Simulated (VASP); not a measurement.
# ZrB2 (P6/mmm) in VASP: a series of runs

ZrB2 is run at these levels: r2SCAN+rVV10; tasks: single point.

Everything below comes from runs of VASP 6.6.1. Logs are shortened: lines on timing, memory, paths and dates and some standing lists are left out, and cuts for length are marked.

## (1) The cell of the first run

Symmetry: P6/mmm, No. 191, hexagonal system. Conventional cell: a = 3.164 Å, b = 3.164 Å, c = 3.545 Å, α = 90.00°, β = 90.00°, γ = 120.00°. Zr (site symmetry 6/mmm) has 12 B at 2.55 Å and 6 Zr at 3.16 Å within 3.4 Å. Within 2.4 Å of B (site symmetry -6m2) lie 3 B at 1.83 Å.

## (2) Single point, r2SCAN+rVV10

The input, POSCAR:

```
ZrB2
1.0
    3.1641076890      0.0000000000      0.0000000000
   -1.5820538445      2.7401976390      0.0000000000
    0.0000000000      0.0000000000      3.5452852781
Zr B
1 2
Direct
    0.0000000000      0.0000000000      0.0000000000
    0.3333333333      0.6666666667      0.5000000000
    0.6666666667      0.3333333333      0.5000000000
```

The input, INCAR.step1:

```
ALGO = Normal ; EDIFF = 1E-5
ENCUT = 550 ; GGA = PE
GGA_COMPAT = F ; ISMEAR = 0
LASPH = T ; LCHARG = F
LREAL = F ; LWAVE = T
NBANDS = 16 ; NELM = 120
PREC = Accurate ; SIGMA = 0.1
```

The input, INCAR.step2:

```
ALGO = Normal ; BPARAM = 11.95
CPARAM = 0.0093 ; EDIFF = 1E-6
ENCUT = 550 ; GGA_COMPAT = F
ISIF = 2 ; ISMEAR = 0
ISTART = 1 ; IVDW_NL = 2
LASPH = T ; LCHARG = T
LELF = T ; LMIXTAU = T
LREAL = F ; LUSE_VDW = T
LVHAR = T ; LWAVE = F
METAGGA = R2SCAN ; NBANDS = 16
NELM = 120 ; PREC = Accurate
SIGMA = 0.1
```

The input, KPOINTS:

```
k-points
0
Gamma
  15 15 12
```

Potentials or basis: VASP PAW PBE potentials, release 64 (Zr_sv, B).

Started as:

```console
> cat potpaw_PBE.64/Zr_sv/POTCAR potpaw_PBE.64/B/POTCAR > POTCAR
> cp INCAR.step1 INCAR
> mpirun -np 1 vasp_std > vasp.out
> cp INCAR.step2 INCAR
> mpirun -np 1 vasp_std > vasp.out
```

OUTCAR:

```text
BPARAM = 11.95
   EDIFF = 1E-6
   ENCUT = 550
   ISIF = 2
   ISMEAR = 0
   ISTART = 1
   IVDW_NL = 2
   LASPH = T
   LREAL = F
   METAGGA = R2SCAN
   NELM = 120
   PREC = Accurate

 ion  position               nearest neighbor table
   1  0.000  0.000  0.000-   2 2.55   3 2.55   2 2.55   3 2.55   3 2.55   3 2.55   2 2.55   2 2.55
                             3 2.55   3 2.55   2 2.55   2 2.55
   2  0.333  0.667  0.500-   3 1.83   3 1.83   3 1.83   1 2.55   1 2.55   1 2.55   1 2.55   1 2.55
                             1 2.55
   3  0.667  0.333  0.500-   2 1.83   2 1.83   2 1.83   1 2.55   1 2.55   1 2.55   1 2.55   1 2.55
                             1 2.55

  LATTYP: Found a hexagonal cell.
 ALAT       =     3.1641076890
 C/A-ratio  =     1.1204692212

  Lattice vectors:

 A1 = (   3.1641076890,   0.0000000000,   0.0000000000)
 A2 = (  -1.5820538445,   2.7401976390,   0.0000000000)
 A3 = (   0.0000000000,   0.0000000000,   3.5452852781)

Analysis of symmetry for initial positions (statically):
=====================================================================
 Subroutine PRICEL returns:
 Original cell was already a primitive cell.

 Routine SETGRP: Setting up the symmetry group for a
 hexagonal supercell.

 Subroutine GETGRP returns: Found 24 space group operations
 (whereof 24 operations were pure point group operations)
 out of a pool of 24 trial point group operations.

The static configuration has the point symmetry D_6h.

Analysis of symmetry for dynamics (positions and initial velocities):
=====================================================================
 Subroutine PRICEL returns:
 Original cell was already a primitive cell.

 Routine SETGRP: Setting up the symmetry group for a
 hexagonal supercell.

 Subroutine GETGRP returns: Found 24 space group operations
 (whereof 24 operations were pure point group operations)
 out of a pool of 24 trial point group operations.

The dynamic configuration has the point symmetry D_6h.

 Subroutine INISYM returns: Found 24 space group operations
 (whereof 24 operations are pure point group operations),
 and found     1 'primitive' translations

----------------------------------------------------------------------------------------

                                     Primitive cell

  volume of cell :      30.7386

  direct lattice vectors                    reciprocal lattice vectors
     3.164107689  0.000000000  0.000000000     0.316044869  0.182468590  0.000000000
    -1.582053845  2.740197639  0.000000000     0.000000000  0.364937180  0.000000000
     0.000000000  0.000000000  3.545285278     0.000000000  0.000000000  0.282064748

  length of vectors
     3.164107689  3.164107689  3.545285278     0.364937180  0.364937180  0.282064748

  position of ions in fractional coordinates (direct lattice)
     0.000000000  0.000000000  0.000000000
     0.333333333  0.666666667  0.500000000
     0.666666667  0.333333333  0.500000000

  ion indices of the primitive-cell ions
   primitive index   ion index
                 1           1
                 2           2
                 3           3

----------------------------------------------------------------------------------------

 KPOINTS: k-points

Automatic generation of k-mesh.
 Grid dimensions read from file:
 generate k-points for:   15   15   12

 Generating k-lattice:

  Cartesian coordinates                     Fractional coordinates (reciprocal lattice)
     0.021069658  0.012164573  0.000000000     0.066666667  0.000000000  0.000000000
     0.000000000  0.024329145  0.000000000     0.000000000  0.066666667  0.000000000
     0.000000000  0.000000000  0.023505396     0.000000000  0.000000000  0.083333333

  Length of vectors
     0.024329145  0.024329145  0.023505396

  Shift w.r.t. Gamma in fractional coordinates (k-lattice)
     0.000000000  0.000000000  0.000000000

 Subroutine IBZKPT returns following result:
 ===========================================

 Found    189 irreducible k-points:

 Following reciprocal coordinates:
            Coordinates               Weight
  0.000000  0.000000  0.000000      1.000000
  0.066667 -0.000000  0.000000      6.000000
  0.133333  0.000000  0.000000      6.000000
  0.200000  0.000000  0.000000      6.000000
  0.266667  0.000000  0.000000      6.000000
  0.333333  0.000000  0.000000      6.000000
[... 16 lines left out ...]
  0.333333  0.200000  0.000000     12.000000
  0.400000  0.200000  0.000000      6.000000
 [... further k-points ...]
   k-points           NKPTS =    189   k-points in BZ     NKDIM =    189   number of bands    NBANDS=     16
   number of dos      NEDOS =    301   number of ions     NIONS =      3
   total plane-waves  NPLWV =  16128
   dimension x,y,z NGX =    24 NGY =   24 NGZ =   28
   dimension x,y,z NGXF=    48 NGYF=   48 NGZF=   56
   ions per type =               1   2
   NGX,Y,Z   is equivalent  to a cutoff of  12.61, 12.61, 13.13 a.u.
   NGXF,Y,Z  is equivalent  to a cutoff of  25.22, 25.22, 26.26 a.u.
 SYSTEM =  unknown system
   PREC   = accura    normal or accurate (medium, high low for compatibility)
   ISTART =      1    job   : 0-new  1-cont  2-samecut
   ICHARG =      0    charge: 1-file 2-atom 10-const
   ISPIN  =      1    spin polarized calculation?
   LNONCOLLINEAR =      F non collinear calculations
   LSORBIT =      F    spin-orbit coupling
   LASPH  =      T    aspherical Exc in radial PAW
   ENCUT  =  550.0 eV  40.42 Ry    6.36 a.u.   6.05  6.05  6.78*2*pi/ulx,y,z
   NELM   =    120;   NELMIN=  2; NELMDL=  0     # of ELM steps
   EDIFF  = 0.1E-05   stopping-criterion for ELM
   LREAL  =      F    real-space projection
   EDIFFG = 0.1E-04   stopping-criterion for IOM
   NSW    =      0    number of steps for IOM
   IBRION =     -1    ionic relax: 0-MD 1-quasi-New 2-CG
   NFREE  =      0    steps in history (QN), initial steepest desc. (CG)
   ISIF   =      2    stress and relaxation
   ISYM   =      2    0-nonsym 1-usesym 2-fastsym
   POTIM  = 0.5000    time-step for ionic-motion
   TEBEG  =    0.0;   TEEND  =   0.0 temperature during run
   PSTRESS=    0.0 pullay stress
   NELECT =      18.0000    total number of electrons
   NUPDOWN=      -1.0000    fix difference up-down
   EMIN   =  10.00;   EMAX   =-10.00  energy-range for DOS
   EFERMI =   0.00;   METHOD = LEGACY
   ISMEAR =     0;   SIGMA  =   0.10  broadening in eV -4-tet -1-fermi 0-gaus
   EFERMI_NEDOS =   21; number of points for ismear=-14 and -15
   IALGO  =     38    algorithm
   IMIX   =      4    mixing-type and parameters
     AMIX     =   0.40;   BMIX     =  1.00
     AMIX_MAG =   1.60;   BMIX_MAG =  1.00
  volume/ion in A,a.u.               =      10.25        69.14
  Fermi-wavevector in a.u.,A,eV,Ry     =   1.369633  2.588231 25.523096  1.875895
  Thomas-Fermi vector in A             =   2.495491
   LORBIT       =      0    0 simple, 1 ext, 2 COOP (PROOUT), +10 PAW based schemes
   METAGGA = R2SCAN    functional components
   LHFCALC =     F    Hartree Fock is set to
   AEXX    =    0.0000 exact exchange contribution
   IVDW_NL    =     2    kernel type
   BPARAM     =11.9500
   IVDW    =     0    specifies the selected vdW correction
   LEPSILON=     F    determine dielectric tensor
   LRPA    =     F    only Hartree local field effects (RPA)
 non-spin polarized calculation
 Gauss-broadening in eV      SIGMA  =   0.10
  energy-cutoff  :      550.00
  volume of cell :       30.74
 maximum number of plane-waves:       924
   NGX = 13   NGY = 13   NGZ = 13

 number of electron      17.9999999 magnetization

 Free energy of the ion-electron system (eV)
  ---------------------------------------------------
  ext. energy  EPLUGINS =         0.00000000
  ---------------------------------------------------
  free energy    TOTEN  =       -40.43971802 eV

  energy without entropy =      -40.43873257  energy(sigma->0) =      -40.43922530

 E-fermi :  10.6380     XC(G=0): -13.3902

 val. band max:       10.6326835076   @ k =   0.0667   0.0667   0.4167
 cond. band min:      10.6859200536   @ k =   0.1333   0.1333   0.2500
 fundamental gap:      0.0532365460
 Fermi energy:        10.6380046648

 k-point     1 :       0.0000    0.0000    0.0000
  band No.  band energies     occupation
      1     -39.7481      2.00000
      2     -17.2519      2.00000
      3     -16.6626      2.00000
      4     -16.6626      2.00000
      5      -3.0104      2.00000
      6       7.8923      2.00000
[... 8 lines left out ...]
     15      16.0195      0.00000
     16      16.0195      0.00000

 k-point     2 :       0.0667   -0.0000    0.0000
  band No.  band energies     occupation
      1     -39.7426      2.00000
      2     -17.2439      2.00000
      3     -16.7095      2.00000
      4     -16.6726      2.00000
      5      -2.9153      2.00000
      6       7.5929      2.00000
[... 8 lines left out ...]
     15      16.4717      0.00000
     16      16.7133      0.00000

 k-point     3 :       0.1333    0.0000    0.0000
  band No.  band energies     occupation
      1     -39.7272      2.00000
      2     -17.2210      2.00000
      3     -16.8401      2.00000
      4     -16.7006      2.00000
      5      -2.6372      2.00000
      6       6.8400      2.00000
[... 8 lines left out ...]
     15      17.1921      0.00000
     16      17.9483      0.00000

 k-point     4 :       0.2000    0.0000    0.0000
  band No.  band energies     occupation
      1     -39.7044      2.00000
      2     -17.1871      2.00000
      3     -17.0274      2.00000
      4     -16.7416      2.00000
      5      -2.1947      2.00000
      6       5.8698      2.00000
[... 8 lines left out ...]
     15      17.8319      0.00000
     16      18.6646      0.00000

 k-point     5 :       0.2667    0.0000    0.0000
  band No.  band energies     occupation
      1     -39.6780      2.00000
      2     -17.2358      2.00000
      3     -17.1478      2.00000
      4     -16.7882      2.00000
      5      -1.6116      2.00000
      6       4.8254      2.00000
[... 8 lines left out ...]
     15      18.3790      0.00000
     16      20.3321      0.00000

 k-point     6 :       0.3333    0.0000    0.0000
  band No.  band energies     occupation
      1     -39.6526      2.00000
      2     -17.4288      2.00000
      3     -17.1100      2.00000
      4     -16.8324      2.00000
      5      -0.9108      2.00000
      6       3.7713      2.00000
[... 8 lines left out ...]
     15      19.3390      0.00000
     16      21.0388      0.00000
[... 267 lines left out ...]
 k-point    21 :       0.2000    0.2000    0.0000
  band No.  band energies     occupation
      1     -39.6465      2.00000
      2     -17.3839      2.00000
      3     -17.1010      2.00000
      4     -16.9429      2.00000
      5      -0.7399      2.00000
      6       4.1487      2.00000
[... 8 lines left out ...]
     15      18.4264      0.00000
     16      20.2054      0.00000

 k-point    22 :       0.2667    0.2000    0.0000
  band No.  band energies     occupation
      1     -39.6277      2.00000
      2     -17.4730      2.00000
      3     -17.0730      2.00000
      4     -17.0300      2.00000
      5      -0.0030      2.00000
      6       3.4426      2.00000
[... 8 lines left out ...]
     15      18.8713      0.00000
     16      20.8959      0.00000

 k-point    23 :       0.3333    0.2000    0.0000
  band No.  band energies     occupation
      1     -39.6149      2.00000
      2     -17.5284      2.00000
      3     -17.0933      2.00000
      4     -17.0539      2.00000
      5       0.8230      2.00000
      6       2.6065      2.00000
[... 8 lines left out ...]
     15      19.9754      0.00000
     16      20.9403      0.00000

 k-point    24 :       0.4000    0.2000    0.0000
  band No.  band energies     occupation
      1     -39.6103      2.00000
      2     -17.5471      2.00000
      3     -17.1164      2.00000
      4     -17.0471      2.00000
      5       1.6953      2.00000
      6       1.7214      2.00000
[... 8 lines left out ...]
     15      20.5098      0.00000
     16      20.6549      0.00000

 [... further k-points ...]

------------------------ aborting loop because EDIFF is reached ----------------------------------------

  FORCE on cell =-STRESS in cart. coord.  units (eV):
  Direction    XX          YY          ZZ          XY          YZ          ZX
  --------------------------------------------------------------------------------------
  -------------------------------------------------------------------------------------
  Total        0.0396696      0.0396696      0.0318693      0.0000000      0.0000000      0.0000000
  in kB        2.0676815      2.0676815      1.6611097      0.0000000      0.0000000      0.0000000
  external PRESSURE =       1.9321576 kB  Pullay stress =       0.0000000 kB

 VOLUME and BASIS-vectors are now :
 -----------------------------------------------------------------------------
  energy-cutoff  :      550.00
  volume of cell :       30.74
      direct lattice vectors                 reciprocal lattice vectors
     3.164107689  0.000000000  0.000000000     0.316044869  0.182468590  0.000000000
    -1.582053845  2.740197639  0.000000000     0.000000000  0.364937180  0.000000000
     0.000000000  0.000000000  3.545285278     0.000000000  0.000000000  0.282064748

 POSITION                                       TOTAL-FORCE (eV/Angst)
 -----------------------------------------------------------------------------------
      0.00000      0.00000      0.00000        -0.000000      0.000000     -0.000000
     -0.00000      1.82680      1.77264        -0.000000      0.000000      0.000000
      1.58205      0.91340      1.77264         0.000000     -0.000000     -0.000000
 -----------------------------------------------------------------------------------
    total drift:                               -0.000000      0.000000     -0.000000

  FREE ENERGIE OF THE ION-ELECTRON SYSTEM (eV)
  ---------------------------------------------------
  free  energy   TOTEN  =       -40.4397180223 eV

  energy  without entropy=      -40.4387325713  energy(sigma->0) =      -40.43922530
```

Wall time 5.4 min (1 thread of Intel Xeon 8259CL, shared host); peak memory 0.31 GiB.

Results:

- Free energy: -40.4397 eV
- Pressure: 0.2 GPa
- Band gap on the k mesh: zero (bands 9 and 10 overlap by 1.11 eV)

Caveat: the PAW data sets were made with another functional, which shifts forces and pressure a little.

## (3) Single point, r2SCAN+rVV10

POSCAR is that of step 2.

The input, INCAR.step1:

```
SYSTEM = ZrB2
PREC     = Accurate       ! precision mode
ENCUT    = 550            ! plane-wave cutoff, eV
ISMEAR   = 0              ! smearing method
SIGMA    = 0.1            ! smearing width, eV
LREAL    = .FALSE.        ! projectors in reciprocal space
LASPH    = .TRUE.         ! aspherical terms in the spheres
NELM     = 120            ! most SCF steps
NBANDS   = 16             ! bands
GGA      = PE             ! functional
ALGO     = Normal         ! electronic algorithm
EDIFF    = 1E-5           ! SCF threshold, eV
LWAVE    = .TRUE.         ! write WAVECAR
LCHARG   = .FALSE.        ! write CHGCAR
GGA_COMPAT= .FALSE.
```

The input, INCAR.step2:

```
SYSTEM = ZrB2
PREC     = Accurate       ! precision mode
ENCUT    = 550            ! plane-wave cutoff, eV
EDIFF    = 1E-6           ! SCF threshold, eV
ISMEAR   = 0              ! smearing method
SIGMA    = 0.1            ! smearing width, eV
LREAL    = .FALSE.        ! projectors in reciprocal space
LASPH    = .TRUE.         ! aspherical terms in the spheres
NELM     = 120            ! most SCF steps
ALGO     = Normal         ! electronic algorithm
ISIF     = 2              ! what is computed and relaxed
LWAVE    = .FALSE.        ! write WAVECAR
LCHARG   = .FALSE.        ! write CHGCAR
METAGGA  = R2SCAN         ! meta-GGA
LMIXTAU  = .TRUE.       
LUSE_VDW = .TRUE.       
IVDW_NL  = 2            
BPARAM   = 11.95        
CPARAM   = 0.0093       
NBANDS   = 16             ! bands
ISTART   = 1            
GGA_COMPAT= .FALSE.
```

The input, KPOINTS:

```
regular mesh
0
G
  15 15 12
  0 0 0
```

Potentials or basis: VASP PAW PBE potentials, release 64 (Zr_sv, B).

Started as:

```console
> cat potpaw_PBE.64/Zr_sv/POTCAR potpaw_PBE.64/B/POTCAR > POTCAR
> cp INCAR.step1 INCAR
> mpirun -np 1 vasp_std > vasp.out
> cp INCAR.step2 INCAR
> mpirun -np 1 vasp_std > vasp.out
```

Run time: 5.7 min. Hardware: 1 thread of Intel Xeon 8259CL, shared host; peak memory 0.31 GiB.

Results (log left out):

```
Free energy            : -40.4397 eV
Pressure               : 0.2 GPa
Band gap on the k mesh : zero (bands 9 and 10 overlap by 1.11 eV)
```

Levels at points of the mesh, in eV from the Fermi level:
| k point | band 7 | band 8 | band 9 | band 10 | band 11 | band 12 |
| --- | --- | --- | --- | --- | --- | --- |
| (0.00, 0.00, 0.00) | -2.75 | -2.70 | -2.65 | 3.62 | 3.62 | 4.40 |
| (0.00, 0.00, 0.50) | -1.03 | -1.03 | 0.41 | 0.41 | 0.86 | 0.86 |

Caveat: the PAW data sets were made with another functional, which shifts forces and pressure a little.

The gap in the log of VASP goes by the Fermi energy; the results here count the filled bands.